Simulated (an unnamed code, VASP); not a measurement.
**ZnSe: VASP beside the unnamed code**

```
Zn Se
1.0
     0.00000    2.77612    2.94987
     2.94987    0.00000    2.94987
     2.94987    2.77612    0.00000
Zn Se
1 1
Direct
  0.00000 0.00000 0.00000
  0.75000 0.75000 0.75000
```

Alike in both runs: task single point; functional LDA; k mesh 10 × 10 × 10; occupations gaussian, width 0.05 eV; no spin polarisation.

|  | VASP | unnamed code |
| --- | --- | --- |
| version | VASP 6.6.1 | unnamed code |
| potentials or method | VASP PAW LDA potentials, release 64 (Zn, Se), cutoff 520 eV | scalar-relativistic, plane waves, PAW |
| valence electrons in the cell | 18 | 28 |

|  | VASP | unnamed code | unnamed code less VASP |
| --- | --- | --- | --- |
| gap on the k mesh at the Fermi level (eV) | 0.70 | 0.66 | -0.036 |
| least direct gap on the mesh (eV) | 0.70 | 0.66 | -0.036 |
| pressure (GPa) | -6.1 | -6.3 | -0.23 |
| traceless stress, the component that is largest in VASP (GPa) | 1.48 | 1.49 | +0.010 |

LDA's correlation is that of Perdew and Zunger in VASP and of Perdew and Wang (1992) in the unnamed code. VASP's potentials hold 18 valence electrons a cell and the unnamed code's 28, so a difference there can come from the potentials and not from the codes.

Run times:

- unnamed code: 9.8 s of wall time on 1 thread of an Intel Xeon 6975P-C (Granite Rapids), started by `dft run input.yaml --threads 1 --pin off --max-ram 2048MiB --backend cpu --events-out ev --progress --plain --runs-dir out`.

Each run was timed once on a host shared with other jobs, which can slow it. A run may also have computed things that aren't shown. The unnamed code was a development build.
